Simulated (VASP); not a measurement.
# GaP (F-43m) in VASP: a series of runs

Runs on GaP. Level: r2SCAN. Tasks: single point.

Program: VASP 6.6.1. These are calculated values, not measurements. Logs are shortened: lines on timing, memory, paths and dates and some standing lists are left out, and cuts for length are marked.

**Experimental background.**

From “Stacking defects in GaP nanowires: Electronic structure and optical properties”, 2018, arxiv:1810.01194, for a bulk crystal of GaP at 10 K: band gap 2.34 eV (indirect).

The runs below are set against these values where they give the same quantity.

## (1) The cell of the first run

Symmetry: F-43m, No. 216, cubic system. Conventional cell: a = 5.558 Å, b = 5.558 Å, c = 5.558 Å, α = 90.00°, β = 90.00°, γ = 90.00°. Within 3.2 Å of Ga (site symmetry -43m) lie 4 P at 2.41 Å. P (site symmetry -43m) has 4 Ga at 2.41 Å within 3.2 Å.

## (2) Single point, r2SCAN (21.46 Å³/atom)

The input, POSCAR:

```
GaP
1.0
    0.0000000000      2.7790321396      2.7790321396
    2.7790321396      0.0000000000      2.7790321396
    2.7790321396      2.7790321396      0.0000000000
Ga P
1 1
Direct
    0.0000000000      0.0000000000      0.0000000000
    0.2500000000      0.2500000000      0.2500000000
```

The input, INCAR.step1:

```
SYSTEM = GaP
  PREC = Accurate
  ENCUT = 550
  ISMEAR = 0
  SIGMA = 0.02
  LREAL = .FALSE.
  LASPH = .TRUE.
  NELM = 120
  NBANDS = 16
  GGA = PE
  ALGO = Normal
  EDIFF = 1E-5
  LWAVE = .TRUE.
  LCHARG = .FALSE.
  GGA_COMPAT = .FALSE.
```

The input, INCAR.step2:

```
SYSTEM = GaP
  PREC = Accurate
  ENCUT = 550
  EDIFF = 1E-6
  ISMEAR = 0
  SIGMA = 0.02
  LREAL = .FALSE.
  LASPH = .TRUE.
  NELM = 120
  ALGO = Normal
  ISIF = 2
  LWAVE = .FALSE.
  LCHARG = .FALSE.
  METAGGA = R2SCAN
  LMIXTAU = .TRUE.
  NBANDS = 16
  ISTART = 1
  GGA_COMPAT = .FALSE.
```

The input, KPOINTS:

```
regular mesh
0
G
  8 8 8
  0 0 0
```

Potentials or basis: VASP PAW PBE potentials, release 64 (Ga_d, P).

The run is started by

```
$ cat potpaw_PBE.64/Ga_d/POTCAR potpaw_PBE.64/P/POTCAR > POTCAR
$ cp INCAR.step1 INCAR
$ mpirun -np 1 vasp_std > vasp.out
$ cp INCAR.step2 INCAR
$ mpirun -np 1 vasp_std > vasp.out
```

OUTCAR:

```text
SYSTEM = GaP
   PREC = Accurate
   ENCUT = 550
   EDIFF = 1E-6
   ISMEAR = 0
   LREAL = .FALSE.
   LASPH = .TRUE.
   NELM = 120
   ISIF = 2
   METAGGA = R2SCAN
   ISTART = 1

 ion  position               nearest neighbor table
   1  0.000  0.000  0.000-   2 2.41   2 2.41   2 2.41   2 2.41
   2  0.250  0.250  0.250-   1 2.41   1 2.41   1 2.41   1 2.41

  LATTYP: Found a face centered cubic cell.
 ALAT       =     5.5580642792

  Lattice vectors:

 A1 = (   0.0000000000,   2.7790321396,   2.7790321396)
 A2 = (   2.7790321396,   0.0000000000,   2.7790321396)
 A3 = (   2.7790321396,   2.7790321396,   0.0000000000)

Analysis of symmetry for initial positions (statically):
=====================================================================
 Subroutine PRICEL returns:
 Original cell was already a primitive cell.

 Routine SETGRP: Setting up the symmetry group for a
 face centered cubic supercell.

 Subroutine GETGRP returns: Found 24 space group operations
 (whereof 24 operations were pure point group operations)
 out of a pool of 48 trial point group operations.

The static configuration has the point symmetry T_d .

Analysis of symmetry for dynamics (positions and initial velocities):
=====================================================================
 Subroutine PRICEL returns:
 Original cell was already a primitive cell.

 Routine SETGRP: Setting up the symmetry group for a
 face centered cubic supercell.

 Subroutine GETGRP returns: Found 24 space group operations
 (whereof 24 operations were pure point group operations)
 out of a pool of 48 trial point group operations.

The dynamic configuration has the point symmetry T_d .

 Subroutine INISYM returns: Found 24 space group operations
 (whereof 24 operations are pure point group operations),
 and found     1 'primitive' translations

----------------------------------------------------------------------------------------

                                     Primitive cell

  volume of cell :      42.9250

  direct lattice vectors                    reciprocal lattice vectors
     0.000000000  2.779032140  2.779032140    -0.179918754  0.179918754  0.179918754
     2.779032140  0.000000000  2.779032140     0.179918754 -0.179918754  0.179918754
     2.779032140  2.779032140  0.000000000     0.179918754  0.179918754 -0.179918754

  length of vectors
     3.930144942  3.930144942  3.930144942     0.311628423  0.311628423  0.311628423
[... 80 lines left out ...]
   NELM   =    120;   NELMIN=  2; NELMDL=  0     # of ELM steps
   EDIFF  = 0.1E-05   stopping-criterion for ELM
   LREAL  =      F    real-space projection
   EDIFFG = 0.1E-04   stopping-criterion for IOM
   NSW    =      0    number of steps for IOM
   IBRION =     -1    ionic relax: 0-MD 1-quasi-New 2-CG
   NFREE  =      0    steps in history (QN), initial steepest desc. (CG)
   ISIF   =      2    stress and relaxation
   ISYM   =      2    0-nonsym 1-usesym 2-fastsym
   POTIM  = 0.5000    time-step for ionic-motion
   TEBEG  =    0.0;   TEEND  =   0.0 temperature during run
   PSTRESS=    0.0 pullay stress
   NELECT =      18.0000    total number of electrons
   NUPDOWN=      -1.0000    fix difference up-down
   EMIN   =  10.00;   EMAX   =-10.00  energy-range for DOS
   EFERMI =   0.00;   METHOD = LEGACY
   ISMEAR =     0;   SIGMA  =   0.02  broadening in eV -4-tet -1-fermi 0-gaus
   EFERMI_NEDOS =   21; number of points for ismear=-14 and -15
   IALGO  =     38    algorithm
   IMIX   =      4    mixing-type and parameters
     AMIX     =   0.40;   BMIX     =  1.00
     AMIX_MAG =   1.60;   BMIX_MAG =  1.00
  volume/ion in A,a.u.               =      21.46       144.84
  Fermi-wavevector in a.u.,A,eV,Ry     =   1.225355  2.315586 20.429094  1.501496
  Thomas-Fermi vector in A             =   2.360396
   LORBIT       =      0    0 simple, 1 ext, 2 COOP (PROOUT), +10 PAW based schemes
   METAGGA = R2SCAN    functional components
   LHFCALC =     F    Hartree Fock is set to
   AEXX    =    0.0000 exact exchange contribution
   IVDW    =     0    specifies the selected vdW correction
   LEPSILON=     F    determine dielectric tensor
   LRPA    =     F    only Hartree local field effects (RPA)
 non-spin polarized calculation
 Gauss-broadening in eV      SIGMA  =   0.02
  energy-cutoff  :      550.00
  volume of cell :       42.93
 maximum number of plane-waves:      1283
   NGX = 15   NGY = 15   NGZ = 15

 number of electron      18.0000013 magnetization

 Free energy of the ion-electron system (eV)
  ---------------------------------------------------
  ext. energy  EPLUGINS =         0.00000000
  ---------------------------------------------------
  free energy    TOTEN  =       -21.42636018 eV

  energy without entropy =      -21.42636018  energy(sigma->0) =      -21.42636018

 E-fermi :   4.0010     XC(G=0): -10.2657

 val. band max:        3.8780267532   @ k =   0.0000   0.0000   0.0000
 cond. band min:       5.7117800902   @ k =   0.0000   0.0000   0.0000
 fundamental gap:      1.8337533371
 Fermi energy:         4.0009929066

 k-point     1 :       0.0000    0.0000    0.0000
  band No.  band energies     occupation
      1     -11.0273      2.00000
      2     -11.0273      2.00000
      3     -11.0273      2.00000
      4     -10.9318      2.00000
      5     -10.9318      2.00000
      6      -8.7041      2.00000
[... 433 lines left out ...]
      3     -10.9888      2.00000
      4     -10.9360      2.00000
      5     -10.9255      2.00000
      6      -6.3475      2.00000
[... 8 lines left out ...]
     15      16.3200      0.00000
     16      16.7704      0.00000

 [... further k-points ...]

------------------------ aborting loop because EDIFF is reached ----------------------------------------

  FORCE on cell =-STRESS in cart. coord.  units (eV):
  Direction    XX          YY          ZZ          XY          YZ          ZX
  --------------------------------------------------------------------------------------
  -------------------------------------------------------------------------------------
  Total       -1.2226227     -1.2226227     -1.2226227     -0.0000000      0.0000000     -0.0000000
  in kB      -45.6343974    -45.6343974    -45.6343974     -0.0000000      0.0000000     -0.0000000
  external PRESSURE =     -45.6343974 kB  Pullay stress =       0.0000000 kB

 VOLUME and BASIS-vectors are now :
 -----------------------------------------------------------------------------
  energy-cutoff  :      550.00
  volume of cell :       42.93
      direct lattice vectors                 reciprocal lattice vectors
     0.000000000  2.779032140  2.779032140    -0.179918754  0.179918754  0.179918754
     2.779032140  0.000000000  2.779032140     0.179918754 -0.179918754  0.179918754
     2.779032140  2.779032140  0.000000000     0.179918754  0.179918754 -0.179918754

 POSITION                                       TOTAL-FORCE (eV/Angst)
 -----------------------------------------------------------------------------------
      0.00000      0.00000      0.00000         0.000000      0.000000      0.000000
      1.38952      1.38952      1.38952        -0.000000     -0.000000     -0.000000
 -----------------------------------------------------------------------------------
    total drift:                               -0.000002     -0.000002     -0.000002

  FREE ENERGIE OF THE ION-ELECTRON SYSTEM (eV)
  ---------------------------------------------------
  free  energy   TOTEN  =       -21.4263601786 eV

  energy  without entropy=      -21.4263601786  energy(sigma->0) =      -21.42636018
```

Run time: 68 s. Hardware: 1 thread of Intel Xeon (Emerald Rapids), shared host; peak memory 0.18 GiB.

What came out:

| Property | Result |
| --- | --- |
| Free energy | -21.4264 eV |
| Pressure | -4.6 GPa |
| Band gap on the k mesh | 1.83 eV |

Caveat: the cell stands under tension; the PAW data sets were made with another functional, which shifts forces and pressure a little. A k mesh can miss the band edges.

## (3) Single point, r2SCAN

This run uses another cell than the first one, of 20.25 Å³/atom.

The input, POSCAR:

```
GaP
1.0
    0.0000000000      2.7255759035      2.7255759035
    2.7255759035      0.0000000000      2.7255759035
    2.7255759035      2.7255759035      0.0000000000
Ga P
1 1
Direct
    0.0000000000      0.0000000000      0.0000000000
    0.2500000000      0.2500000000      0.2500000000
```

The input, INCAR.step1:

```
ALGO = Normal
EDIFF = 1E-5
ENCUT = 550
GGA = PE
GGA_COMPAT = F
ISMEAR = 0
LASPH = T
LCHARG = F
LREAL = F
LWAVE = T
NBANDS = 16
NELM = 120
PREC = Accurate
SIGMA = 0.02
```

The input, INCAR.step2:

```
ALGO = Normal
EDIFF = 1E-6
ENCUT = 550
GGA_COMPAT = F
ISIF = 2
ISMEAR = 0
ISTART = 1
LASPH = T
LCHARG = F
LMIXTAU = T
LREAL = F
LWAVE = F
METAGGA = R2SCAN
NBANDS = 16
NELM = 120
PREC = Accurate
SIGMA = 0.02
```

The input, KPOINTS:

```
k-points
0
Gamma
  8 8 8
```

Potentials or basis: VASP PAW PBE potentials, release 64 (Ga_d, P).

The run is started by

```
$ cat potpaw_PBE.64/Ga_d/POTCAR potpaw_PBE.64/P/POTCAR > POTCAR
$ cp INCAR.step1 INCAR
$ mpirun -np 1 vasp_std > vasp.out
$ cp INCAR.step2 INCAR
$ mpirun -np 1 vasp_std > vasp.out
```

OUTCAR:

```text
EDIFF = 1E-6
   ENCUT = 550
   ISIF = 2
   ISMEAR = 0
   ISTART = 1
   LASPH = T
   LREAL = F
   METAGGA = R2SCAN
   NELM = 120
   PREC = Accurate

 ion  position               nearest neighbor table
   1  0.000  0.000  0.000-   2 2.36   2 2.36   2 2.36   2 2.36
   2  0.250  0.250  0.250-   1 2.36   1 2.36   1 2.36   1 2.36

  LATTYP: Found a face centered cubic cell.
 ALAT       =     5.4511518070

  Lattice vectors:

 A1 = (   0.0000000000,   2.7255759035,   2.7255759035)
 A2 = (   2.7255759035,   0.0000000000,   2.7255759035)
 A3 = (   2.7255759035,   2.7255759035,   0.0000000000)

Analysis of symmetry for initial positions (statically):
=====================================================================
 Subroutine PRICEL returns:
 Original cell was already a primitive cell.

 Routine SETGRP: Setting up the symmetry group for a
 face centered cubic supercell.

 Subroutine GETGRP returns: Found 24 space group operations
 (whereof 24 operations were pure point group operations)
 out of a pool of 48 trial point group operations.

The static configuration has the point symmetry T_d .

Analysis of symmetry for dynamics (positions and initial velocities):
[... 161 lines left out ...]

 val. band max:        4.4583483114   @ k =   0.0000   0.0000   0.0000
 cond. band min:       6.3611815518   @ k =   0.3750   0.3750   0.0000
 fundamental gap:      1.9028332403
 Fermi energy:         4.5582221876

 k-point     1 :       0.0000    0.0000    0.0000
  band No.  band energies     occupation
      1     -10.5305      2.00000
      2     -10.5305      2.00000
      3     -10.5305      2.00000
      4     -10.4169      2.00000
      5     -10.4169      2.00000
      6      -8.5604      2.00000
[... 433 lines left out ...]
      3     -10.4839      2.00000
      4     -10.4224      2.00000
      5     -10.4092      2.00000
      6      -5.9773      2.00000
[... 8 lines left out ...]
     15      17.1258      0.00000
     16      17.7070      0.00000

 [... further k-points ...]

------------------------ aborting loop because EDIFF is reached ----------------------------------------

  FORCE on cell =-STRESS in cart. coord.  units (eV):
  Direction    XX          YY          ZZ          XY          YZ          ZX
  --------------------------------------------------------------------------------------
  -------------------------------------------------------------------------------------
  Total       -0.0135425     -0.0135425     -0.0135425      0.0000000      0.0000000      0.0000000
  in kB       -0.5358038     -0.5358038     -0.5358038      0.0000000      0.0000000      0.0000000
  external PRESSURE =      -0.5358038 kB  Pullay stress =       0.0000000 kB

 VOLUME and BASIS-vectors are now :
 -----------------------------------------------------------------------------
  energy-cutoff  :      550.00
  volume of cell :       40.50
      direct lattice vectors                 reciprocal lattice vectors
     0.000000000  2.725575903  2.725575903    -0.183447469  0.183447469  0.183447469
     2.725575903  0.000000000  2.725575903     0.183447469 -0.183447469  0.183447469
     2.725575903  2.725575903  0.000000000     0.183447469  0.183447469 -0.183447469

 POSITION                                       TOTAL-FORCE (eV/Angst)
 -----------------------------------------------------------------------------------
      0.00000      0.00000      0.00000         0.000000      0.000000      0.000000
      1.36279      1.36279      1.36279        -0.000000     -0.000000     -0.000000
 -----------------------------------------------------------------------------------
    total drift:                               -0.000002     -0.000002     -0.000002

  FREE ENERGIE OF THE ION-ELECTRON SYSTEM (eV)
  ---------------------------------------------------
  free  energy   TOTEN  =       -21.4630101089 eV

  energy  without entropy=      -21.4630101089  energy(sigma->0) =      -21.46301011
```

Wall time 1.7 min (1 thread of Intel Xeon (Emerald Rapids), shared host); peak memory 0.18 GiB.

Results:

```
Free energy            : -21.4630 eV
Pressure               : -0.1 GPa
Band gap on the k mesh : 1.90 eV (least direct gap 2.34 eV)
```

Levels at points of the mesh, in eV from the valence-band top:
| k point | band 6 | band 7 | band 8 | band 9 | band 10 | band 11 | band 12 | band 13 |
| --- | --- | --- | --- | --- | --- | --- | --- | --- |
| (0.00, 0.00, 0.00) | -13.02 | 0.00 | 0.00 | 0.00 | 2.34 | 4.19 | 4.19 | 4.19 |
| (0.50, 0.00, 0.00) | -10.86 | -6.84 | -1.17 | -1.17 | 2.04 | 5.06 | 5.06 | 8.83 |
| (0.50, 0.50, 0.00) | -9.92 | -6.96 | -2.80 | -2.80 | 1.91 | 2.10 | 11.35 | 11.35 |

Caveat: the PAW data sets were made with another functional, which shifts forces and pressure a little.

## (4) Single point, r2SCAN (18.43 Å³/atom)

This run uses another cell than the first one, of 18.43 Å³/atom.

The input, POSCAR:

```
GaP
1.0
    0.0000000000      2.6412250757      2.6412250757
    2.6412250757      0.0000000000      2.6412250757
    2.6412250757      2.6412250757      0.0000000000
Ga P
1 1
Direct
    0.0000000000      0.0000000000      0.0000000000
    0.2500000000      0.2500000000      0.2500000000
```

The input, INCAR.step1:

```
SYSTEM = GaP
PREC = Accurate
ENCUT = 550
ISMEAR = 0
SIGMA = 0.02
LREAL = .FALSE.
LASPH = .TRUE.
NELM = 120
NBANDS = 16
GGA = PE
ALGO = Normal
EDIFF = 1E-5
LWAVE = .TRUE.
LCHARG = .FALSE.
GGA_COMPAT = .FALSE.
```

The input, INCAR.step2:

```
SYSTEM = GaP
PREC = Accurate
ENCUT = 550
EDIFF = 1E-6
ISMEAR = 0
SIGMA = 0.02
LREAL = .FALSE.
LASPH = .TRUE.
NELM = 120
ALGO = Normal
ISIF = 2
LWAVE = .FALSE.
LCHARG = .FALSE.
METAGGA = R2SCAN
LMIXTAU = .TRUE.
NBANDS = 16
ISTART = 1
GGA_COMPAT = .FALSE.
```

The input, KPOINTS:

```
Automatic mesh
0
G
  8 8 8
  0 0 0
```

The run is started by

```
$ cat potpaw_PBE.64/Ga_d/POTCAR potpaw_PBE.64/P/POTCAR > POTCAR
$ cp INCAR.step1 INCAR
$ mpirun -np 1 vasp_std > vasp.out
$ cp INCAR.step2 INCAR
$ mpirun -np 1 vasp_std > vasp.out
```

It took 2.7 min on 1 thread of Intel Xeon 8481C, shared host; peak memory 0.17 GiB.

Results (log left out):

| Item | Value |
| --- | --- |
| Free energy | -21.3571 eV |
| Pressure | 10.2 GPa |
| Band gap on the k mesh | 1.70 eV (least direct gap 3.19 eV) |

Levels at points of the mesh, in eV from the valence-band top:
```
           k point  band 5  band 6  band 7  band 8  band 9  band 10  band 11  band 12  band 13  band 14
(0.00, 0.00, 0.00)  -15.04  -13.80    0.00    0.00    0.00     3.19     4.14     4.14     4.14     9.94
(0.50, 0.00, 0.00)  -15.03  -11.29   -7.44   -1.32   -1.32     2.34     5.01     5.01     9.01    12.41
(0.50, 0.50, 0.00)  -15.00  -10.23   -7.45   -3.16   -3.16     1.70     1.99    12.08    12.08    12.98
```

Caveat: the cell stands under pressure; the PAW data sets were made with another functional, which shifts forces and pressure a little. r2SCAN opens gaps a little over a GGA but as a rule still falls short of measured ones.

## (5) Overview

| cell | gap on the mesh (eV) | pressure (GPa) |
| --- | --- | --- |
| a = 3.930 Å, angles 60.0°, 2 atoms | 1.83 | -4.6 |
| a = 3.855 Å, angles 60.0°, 2 atoms | 1.90 | -0.1 |
| a = 3.735 Å, angles 60.0°, 2 atoms | 1.70 | 10.2 |

Alike in all rows: task single point; level r2SCAN; potentials or basis VASP PAW PBE potentials, release 64 (Ga_d, P); no spin polarisation; k mesh 8 × 8 × 8; cutoff (eV) 550; smearing gaussian 0.02 eV.

Caveats: the PAW data sets were made with another functional, which shifts forces and pressure a little; the cell stands under tension (at least some runs); the cell stands under pressure (at least some runs).

Absolute energies hang on the potentials; compare differences alone.

## (6) How close it comes

Step 3. Against the measured gap of GaP, 2.34 eV (indirect; 10 K; quoted in “Stacking defects in GaP nanowires: Electronic structure and optical properties”, 2018, arxiv:1810.01194), the calculated 1.90 eV is off by -0.44 eV. Spin-orbit coupling on Ga is left out. The value is that of r2SCAN on a finite k mesh, which can miss the band edges, without temperature or zero-point motion.
